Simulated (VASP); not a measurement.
# As (R-3m) in VASP: further runs

As is run at these levels: PBEsol+D4, revPBE+D3(BJ), revPBE+D4, PBE+D3(BJ); tasks: single point.

All numbers are computed with VASP 6.6.1; they aren't measurements. Logs are shortened: lines on timing, memory, paths and dates and some standing lists are left out, and cuts for length are marked.

## Step 1: The cell of the first run

It takes space group R-3m (No. 166, trigonal). Conventional cell: a = 3.760 Å, b = 3.760 Å, c = 9.885 Å, α = 90.00°, β = 90.00°, γ = 120.00°. As (site symmetry 3m) has 6 As at 2.52 to 2.96 Å within 3.3 Å.

## Step 2: Single point, PBEsol+D4

The input, INCAR:

```
ALGO = Normal
EDIFF = 1E-7
ENCUT = 520
GGA = PS
ISIF = 2
ISMEAR = -1
IVDW = 13
LASPH = True
LCHARG = False
LREAL = False
LWAVE = False
NBANDS = 12
NELM = 100
PREC = Accurate
SIGMA = 0.05
```

The input, KPOINTS:

```
k-points
0
Gamma
  9 9 9
```

The input, POSCAR:

```
As
1.0
    1.8800635728      1.0854552098      3.2948946461
   -1.8800635728      1.0854552098      3.2948946461
    0.0000000000     -2.1709104197      3.2948946460
As
2
Direct
    0.2315424375      0.2315424375      0.2315424375
    0.7684575625      0.7684575625      0.7684575625
```

Potentials or basis: VASP PAW PBE potentials, release 64 (As).

Command:

```
$ cat potpaw_PBE.64/As/POTCAR > POTCAR
$ mpirun -np 1 vasp_std > vasp.out
```

OUTCAR:

```text
EDIFF = 1E-7
   ENCUT = 520
   GGA = PS
   ISIF = 2
   ISMEAR = -1
   IVDW = 13
   LASPH = True
   LREAL = False
   NELM = 100
   PREC = Accurate

 ion  position               nearest neighbor table
   1  0.232  0.232  0.232-   2 2.52   2 2.52   2 2.52
   2  0.768  0.768  0.768-   1 2.52   1 2.52   1 2.52

  LATTYP: Found a trigonal (rhomboedric) cell.
 ALAT       =     3.9457803764
 COS(alpha) =     0.5459441786

  Lattice vectors:

 A1 = (   1.8800635728,   1.0854552098,   3.2948946461)
 A2 = (  -1.8800635728,   1.0854552098,   3.2948946461)
 A3 = (   0.0000000000,  -2.1709104197,   3.2948946460)

Analysis of symmetry for initial positions (statically):
=====================================================================
 Subroutine PRICEL returns:
 Original cell was already a primitive cell.

 Routine SETGRP: Setting up the symmetry group for a
 trigonal (rhombohedral) supercell.

 Subroutine GETGRP returns: Found 12 space group operations
 (whereof 12 operations were pure point group operations)
 out of a pool of 12 trial point group operations.

The static configuration has the point symmetry D_3d.

Analysis of symmetry for dynamics (positions and initial velocities):
=====================================================================
 Subroutine PRICEL returns:
 Original cell was already a primitive cell.

 Routine SETGRP: Setting up the symmetry group for a
 trigonal (rhombohedral) supercell.

 Subroutine GETGRP returns: Found 12 space group operations
 (whereof 12 operations were pure point group operations)
 out of a pool of 12 trial point group operations.

The dynamic configuration has the point symmetry D_3d.

 Subroutine INISYM returns: Found 12 space group operations
 (whereof 12 operations are pure point group operations),
 and found     1 'primitive' translations

----------------------------------------------------------------------------------------

                                     Primitive cell

  volume of cell :      40.3438

  direct lattice vectors                    reciprocal lattice vectors
     1.880063573  1.085455210  3.294894646     0.265948454  0.153545411  0.101166614
    -1.880063573  1.085455210  3.294894646    -0.265948454  0.153545411  0.101166614
     0.000000000 -2.170910420  3.294894646     0.000000000 -0.307090823  0.101166614

  length of vectors
     3.945780376  3.945780376  3.945780376     0.323325621  0.323325621  0.323325621

  position of ions in fractional coordinates (direct lattice)
     0.231542438  0.231542438  0.231542438
     0.768457562  0.768457562  0.768457562

  ion indices of the primitive-cell ions
   primitive index   ion index
                 1           1
                 2           2

----------------------------------------------------------------------------------------

 KPOINTS: k-points

Automatic generation of k-mesh.
 Grid dimensions read from file:
 generate k-points for:    9    9    9

 Generating k-lattice:

  Cartesian coordinates                     Fractional coordinates (reciprocal lattice)
     0.029549828  0.017060601  0.011240735     0.111111111  0.000000000  0.000000000
    -0.029549828  0.017060601  0.011240735     0.000000000  0.111111111  0.000000000
     0.000000000 -0.034121203  0.011240735    -0.000000000 -0.000000000  0.111111111

  Length of vectors
     0.035925069  0.035925069  0.035925069

  Shift w.r.t. Gamma in fractional coordinates (k-lattice)
     0.000000000  0.000000000  0.000000000

 Subroutine IBZKPT returns following result:
 ===========================================

 Found     85 irreducible k-points:

 Following reciprocal coordinates:
            Coordinates               Weight
  0.000000  0.000000  0.000000      1.000000
  0.111111  0.000000  0.000000      6.000000
  0.222222  0.000000 -0.000000      6.000000
  0.333333  0.000000  0.000000      6.000000
  0.444444  0.000000 -0.000000      6.000000
  0.111111  0.111111  0.000000      6.000000
[... 16 lines left out ...]
 -0.333333  0.333333  0.000000      6.000000
  0.444444  0.444444 -0.000000      6.000000
 [... further k-points ...]
   k-points           NKPTS =     85   k-points in BZ     NKDIM =     85   number of bands    NBANDS=     12
   number of dos      NEDOS =    301   number of ions     NIONS =      2
   total plane-waves  NPLWV =  27000
   dimension x,y,z NGX =    30 NGY =   30 NGZ =   30
   dimension x,y,z NGXF=    60 NGYF=   60 NGZF=   60
   ions per type =               2
   NGX,Y,Z   is equivalent  to a cutoff of  12.64, 12.64, 12.64 a.u.
   NGXF,Y,Z  is equivalent  to a cutoff of  25.28, 25.28, 25.28 a.u.
 SYSTEM =  unknown system
   PREC   = accura    normal or accurate (medium, high low for compatibility)
   ISTART =      0    job   : 0-new  1-cont  2-samecut
   ICHARG =      2    charge: 1-file 2-atom 10-const
   ISPIN  =      1    spin polarized calculation?
   LNONCOLLINEAR =      F non collinear calculations
   LSORBIT =      F    spin-orbit coupling
   LASPH  =      T    aspherical Exc in radial PAW
   ENCUT  =  520.0 eV  38.22 Ry    6.18 a.u.   7.34  7.34  7.34*2*pi/ulx,y,z
   NELM   =    100;   NELMIN=  2; NELMDL= -5     # of ELM steps
   EDIFF  = 0.1E-06   stopping-criterion for ELM
   LREAL  =      F    real-space projection
   EDIFFG = 0.1E-05   stopping-criterion for IOM
   NSW    =      0    number of steps for IOM
   IBRION =     -1    ionic relax: 0-MD 1-quasi-New 2-CG
   NFREE  =      0    steps in history (QN), initial steepest desc. (CG)
   ISIF   =      2    stress and relaxation
   ISYM   =      2    0-nonsym 1-usesym 2-fastsym
   POTIM  = 0.5000    time-step for ionic-motion
   TEBEG  =    0.0;   TEEND  =   0.0 temperature during run
   PSTRESS=    0.0 pullay stress
   NELECT =      10.0000    total number of electrons
   NUPDOWN=      -1.0000    fix difference up-down
   EMIN   =  10.00;   EMAX   =-10.00  energy-range for DOS
   EFERMI =   0.00;   METHOD = LEGACY
   ISMEAR =    -1;   SIGMA  =   0.05  broadening in eV -4-tet -1-fermi 0-gaus
   EFERMI_NEDOS =   21; number of points for ismear=-14 and -15
   IALGO  =     38    algorithm
   IMIX   =      4    mixing-type and parameters
     AMIX     =   0.40;   BMIX     =  1.00
     AMIX_MAG =   1.60;   BMIX_MAG =  1.00
  volume/ion in A,a.u.               =      20.17       136.13
  Fermi-wavevector in a.u.,A,eV,Ry     =   1.028369  1.943336 14.388751  1.057543
  Thomas-Fermi vector in A             =   2.162362
   LORBIT       =      0    0 simple, 1 ext, 2 COOP (PROOUT), +10 PAW based schemes
   GGA     = PS    functional components
   LHFCALC =     F    Hartree Fock is set to
   AEXX    =    0.0000 exact exchange contribution
   IVDW    =    13    specifies the selected vdW correction
   LEPSILON=     F    determine dielectric tensor
   LRPA    =     F    only Hartree local field effects (RPA)
 non-spin polarized calculation
  energy-cutoff  :      520.00
  volume of cell :       40.34
 maximum number of plane-waves:      1097
 NGX is ok and might be reduce to    30
   NGX = 15   NGY = 15   NGZ = 15

 number of electron      10.0000001 magnetization

 Free energy of the ion-electron system (eV)
  ---------------------------------------------------
  ext. energy  EPLUGINS =         0.00000000
  ---------------------------------------------------
  free energy    TOTEN  =       -10.21629756 eV

  energy without entropy =      -10.21474335  energy(sigma->0) =      -10.21552046

 E-fermi :   6.0135     XC(G=0): -10.4229

 val. band max:        5.9768413932   @ k =   0.3333   0.2222   0.2222
 cond. band min:       6.0159036958   @ k =   0.4444   0.0000  -0.0000
 fundamental gap:      0.0390623026
 Fermi energy:         6.0135320613

 k-point     1 :       0.0000    0.0000    0.0000
  band No.  band energies     occupation
      1      -9.4094      2.00000
      2       0.6631      2.00000
      3       3.6069      2.00000
      4       3.8508      2.00000
      5       3.8508      2.00000
      6       8.2729      0.00000
      7       9.2532      0.00000
      8       9.2532      0.00000
      9      12.3085      0.00000
     10      12.3085      0.00000
     11      12.7445      0.00000
     12      14.4731      0.00000

 k-point     2 :       0.1111    0.0000    0.0000
  band No.  band energies     occupation
      1      -9.2374      2.00000
      2      -0.1122      2.00000
      3       3.6127      2.00000
      4       3.7805      2.00000
      5       4.1227      2.00000
      6       8.3010      0.00000
      7       8.8757      0.00000
      8       8.9169      0.00000
      9      11.6513      0.00000
     10      12.2906      0.00000
     11      12.2963      0.00000
     12      15.5937      0.00000

 k-point     3 :       0.2222    0.0000   -0.0000
  band No.  band energies     occupation
      1      -8.7252      2.00000
      2      -1.7163      2.00000
      3       3.5428      2.00000
      4       3.6315      2.00000
      5       4.6047      2.00000
      6       7.7206      0.00000
      7       8.0170      0.00000
      8       8.0739      0.00000
      9      11.8349      0.00000
     10      12.5473      0.00000
     11      13.1025      0.00000
     12      17.8504      0.00000
[... 286 lines left out ...]
 k-point    23 :      -0.3333    0.3333    0.0000
  band No.  band energies     occupation
      1      -5.5519      2.00000
      2      -5.2979      2.00000
      3      -0.3363      2.00000
      4       2.5651      2.00000
      5       2.8126      2.00000
      6       8.6415      0.00000
      7       9.0877      0.00000
      8      12.3014      0.00000
      9      12.4027      0.00000
     10      14.0678      0.00000
     11      16.0818      0.00000
     12      18.9752      0.00000

 k-point    24 :       0.4444    0.4444   -0.0000
  band No.  band energies     occupation
      1      -6.5719      2.00000
      2      -3.3602      2.00000
      3      -0.4262      2.00000
      4       1.5452      2.00000
      5       1.5699      2.00000
      6       7.5270      0.00000
      7      11.8596      0.00000
      8      12.7122      0.00000
      9      13.5675      0.00000
     10      16.6374      0.00000
     11      18.2325      0.00000
     12      19.8406      0.00000

 [... further k-points ...]

------------------------ aborting loop because EDIFF is reached ----------------------------------------

  DFT-D4 for vdW energy calculation

  Edisp (eV):   -0.54544

  FORCE on cell =-STRESS in cart. coord.  units (eV):
  Direction    XX          YY          ZZ          XY          YZ          ZX
  --------------------------------------------------------------------------------------
  -------------------------------------------------------------------------------------
  Total       0.11975     0.11975     0.08132     0.00000     0.00000     0.00000
  in kB       4.75568     4.75568     3.22939     0.00000     0.00000     0.00000
  external pressure =        4.25 kB  Pullay stress =        0.00 kB

 VOLUME and BASIS-vectors are now :
 -----------------------------------------------------------------------------
  energy-cutoff  :      520.00
  volume of cell :       40.34
      direct lattice vectors                 reciprocal lattice vectors
     1.880063573  1.085455210  3.294894646     0.265948454  0.153545411  0.101166614
    -1.880063573  1.085455210  3.294894646    -0.265948454  0.153545411  0.101166614
     0.000000000 -2.170910420  3.294894646     0.000000000 -0.307090823  0.101166614

 POSITION                                       TOTAL-FORCE (eV/Angst)
 -----------------------------------------------------------------------------------
      0.00000     -0.00000      2.28872         0.000000     -0.000000      0.056033
      0.00000     -0.00000      7.59596         0.000000      0.000000     -0.056033
 -----------------------------------------------------------------------------------
    total drift:                               -0.000000      0.000000     -0.000000

  FREE ENERGIE OF THE ION-ELECTRON SYSTEM (eV)
  ---------------------------------------------------
  free  energy   TOTEN  =       -10.7617414443 eV

  energy  without entropy=      -10.7601872394  energy(sigma->0) =      -10.76096434
```

Wall time 17 s (1 thread of AMD EPYC 9R45 (Zen 5), shared host); peak memory 0.15 GiB.

What came out:

```
Free energy                : -10.7617 eV
Pressure                   : 0.4 GPa
Largest force              : 0.056 eV/Å
Band gap on the k mesh     : 0.04 eV, indirect (least direct gap 0.59 eV)
Dispersion energy per atom : -0.273 eV
```

Forces on the atoms (eV/Å):
```
As   0.000  0.000  0.056
As   0.000  0.000 -0.056
```

Levels at points of the mesh, in eV from the valence-band top:
```csv
k point,band 3,band 4,band 5,band 6,band 7,band 8
"(0.00, 0.00, 0.00)",-2.37,-2.13,-2.13,2.30,3.28,3.28
```

Caveat: the PAW data sets were made with another functional, which shifts forces and pressure a little. A k mesh can miss the band edges.

## Step 3: Single point, revPBE+D3(BJ)

The input, INCAR:

```
SYSTEM = As
  PREC = Accurate
  ENCUT = 520
  EDIFF = 1E-6
  ISMEAR = -1
  SIGMA = 0.05
  LREAL = .FALSE.
  LASPH = .TRUE.
  NELM = 80
  ALGO = Normal
  ISIF = 2
  LWAVE = .FALSE.
  LCHARG = .FALSE.
  GGA = RE
  IVDW = 12
  NBANDS = 12
```

The input, KPOINTS:

```
Automatic mesh
0
G
  9 9 9
  0 0 0
```

The input, POSCAR:

```
As
1.0
    1.8802695461      1.0855741285      3.2879958871
   -1.8802695461      1.0855741285      3.2879958871
    0.0000000000     -2.1711482571      3.2879958871
As
2
Direct
    0.2319239186      0.2319239186      0.2319239186
    0.7680760814      0.7680760814      0.7680760814
```

Potentials or basis: VASP PAW PBE potentials, release 64 (As).

Command:

```
$ cat potpaw_PBE.64/As/POTCAR > POTCAR
$ mpirun -np 1 vasp_std > vasp.out
```

Run time: 16 s. Hardware: 1 thread of AMD EPYC 9R45 (Zen 5), shared host; peak memory 0.16 GiB.

Results (log left out):

```yaml
Free_energy: -10.3610 eV
Pressure: 0.3 GPa
Largest_force: 0.044 eV/Å
Dispersion_energy_per_atom: -0.877 eV
```

Forces on the atoms (eV/Å):
```
As   0.000  0.000  0.044
As   0.000  0.000 -0.044
```

Stress tensor (GPa, compression positive):
```
0.30 0.00 0.00
0.00 0.30 0.00
0.00 0.00 0.19
```

Levels at points of the mesh, in eV from the Fermi level:
```csv
k point,band 1,band 2,band 3,band 4,band 5,band 6,band 7,band 8,band 9,band 10
"(0.00, 0.00, 0.00)",-15.44,-5.34,-2.45,-2.21,-2.21,2.29,3.24,3.24,6.28,6.28
```

Caveat: the PAW data sets were made with another functional, which shifts forces and pressure a little; pairwise dispersion overbinds metals, which lowers pressure and volume.

## Step 4: Single point, revPBE+D4

This run uses another cell than the first one, of 20.27 Å³/atom, 1.005 times its volume.

The input, INCAR:

```
ALGO = Normal
EDIFF = 1E-6
ENCUT = 520
GGA = RE
ISIF = 2
ISMEAR = -1
IVDW = 13
LASPH = T
LCHARG = T
LELF = T
LREAL = F
LVHAR = T
LWAVE = F
NBANDS = 12
NELM = 80
PREC = Accurate
SIGMA = 0.05
```

The input, KPOINTS:

```
k-points
0
Gamma
  9 9 9
```

The input, POSCAR:

```
As
1.0
    1.8828524181      1.0870653504      3.3005999880
   -1.8828524181      1.0870653504      3.3005999880
    0.0000000000     -2.1741307009      3.3005999880
As
2
Direct
    0.2316400896      0.2316400896      0.2316400896
    0.7683599104      0.7683599104      0.7683599104
```

Potentials or basis: VASP PAW PBE potentials, release 64 (As).

Command:

```
$ cat potpaw_PBE.64/As/POTCAR > POTCAR
$ mpirun -np 1 vasp_std > vasp.out
```

OUTCAR:

```text
EDIFF = 1E-6
   ENCUT = 520
   GGA = RE
   ISIF = 2
   ISMEAR = -1
   IVDW = 13
   LASPH = T
   LREAL = F
   NELM = 80
   PREC = Accurate

 ion  position               nearest neighbor table
   1  0.232  0.232  0.232-   2 2.53   2 2.53   2 2.53
   2  0.768  0.768  0.768-   1 2.53   1 2.53   1 2.53

  LATTYP: Found a trigonal (rhomboedric) cell.
 ALAT       =     3.9523163569
 COS(alpha) =     0.5461010719

  Lattice vectors:

[... 547 lines left out ...]
------------------------ aborting loop because EDIFF is reached ----------------------------------------

  DFT-D4 for vdW energy calculation

  Edisp (eV):   -1.69238

  FORCE on cell =-STRESS in cart. coord.  units (eV):
  Direction    XX          YY          ZZ          XY          YZ          ZX
  --------------------------------------------------------------------------------------
  -------------------------------------------------------------------------------------
  Total       0.07595     0.07595     0.05005     0.00000    -0.00000     0.00000
  in kB       3.00190     3.00190     1.97825     0.00000    -0.00000     0.00000
  external pressure =        2.66 kB  Pullay stress =        0.00 kB

 VOLUME and BASIS-vectors are now :
 -----------------------------------------------------------------------------
  energy-cutoff  :      520.00
  volume of cell :       40.53
      direct lattice vectors                 reciprocal lattice vectors
     1.882852418  1.087065350  3.300599988     0.265554536  0.153317983  0.100991739
    -1.882852418  1.087065350  3.300599988    -0.265554536  0.153317983  0.100991739
     0.000000000 -2.174130701  3.300599988     0.000000000 -0.306635966  0.100991739

 POSITION                                       TOTAL-FORCE (eV/Angst)
 -----------------------------------------------------------------------------------
      0.00000     -0.00000      2.29365         0.000000     -0.000000      0.043811
      0.00000     -0.00000      7.60815         0.000000      0.000000     -0.043811
 -----------------------------------------------------------------------------------
    total drift:                                0.000000     -0.000000      0.000000

  FREE ENERGIE OF THE ION-ELECTRON SYSTEM (eV)
  ---------------------------------------------------
  free  energy   TOTEN  =       -10.3105392270 eV

  energy  without entropy=      -10.3090455414  energy(sigma->0) =      -10.30979238
```

OSZICAR:

```text
N       E                     dE             d eps       ncg     rms          rms(c)
DAV:   1     0.285099624581E+02    0.28510E+02   -0.42111E+03  2048   0.696E+02
DAV:   2    -0.712464990124E+01   -0.35635E+02   -0.33998E+02  2740   0.111E+02
DAV:   3    -0.861096509485E+01   -0.14863E+01   -0.14800E+01  2592   0.232E+01
DAV:   4    -0.861767609556E+01   -0.67110E-02   -0.67100E-02  2288   0.174E+00
DAV:   5    -0.861769094240E+01   -0.14847E-04   -0.14846E-04  2608   0.884E-02    0.348E+00
DAV:   6    -0.861755709480E+01    0.13385E-03   -0.28314E-03  2296   0.386E-01    0.209E+00
DAV:   7    -0.861787743009E+01   -0.32034E-03   -0.77895E-03  2388   0.639E-01    0.103E-01
DAV:   8    -0.861809987956E+01   -0.22245E-03   -0.22458E-04  2492   0.929E-02    0.306E-02
DAV:   9    -0.861816233294E+01   -0.62453E-04   -0.77682E-05  2376   0.589E-02    0.616E-03
DAV:  10    -0.861816302619E+01   -0.69325E-06   -0.33705E-06  2492   0.108E-02
   1 F= -.10310539E+02 E0= -.10309792E+02  d E =-.149369E-02
```

stdout:

```text
POSCAR found type information on POSCAR As
 POSCAR found :  1 types and       2 ions
 scaLAPACK will be used
 -----------------------------------------------------------------------------
|                                                                             |
|                                                                             |
|     You enforced a specific xc type in the INCAR file but a different       |
|     I HOPE YOU KNOW WHAT YOU ARE DOING!                                     |
|                                                                             |
 -----------------------------------------------------------------------------

 LDA part: xc-table for (Slater+PW92), standard interpolation
 POSCAR, INCAR and KPOINTS ok, starting setup
 FFT: planning ... GRIDC
 FFT: planning ... GRID_SOFT
 FFT: planning ... GRID
 WAVECAR not read
 entering main loop
```

It took 19 s on 1 thread of AMD EPYC 9R45 (Zen 5), shared host; peak memory 0.16 GiB.

Results:

* Free energy: -10.3105 eV
* Pressure: 0.3 GPa
* Largest force: 0.044 eV/Å
* Band gap on the k mesh: 0.04 eV, indirect (least direct gap 0.59 eV)
* Dispersion energy per atom: -0.846 eV

Forces in eV/Å, atoms in the order of the input:
```
As   0.000  0.000  0.044
As   0.000  0.000 -0.044
```

Caveat: the PAW data sets were made with another functional, which shifts forces and pressure a little.

(Continued in part 2 of 2.)
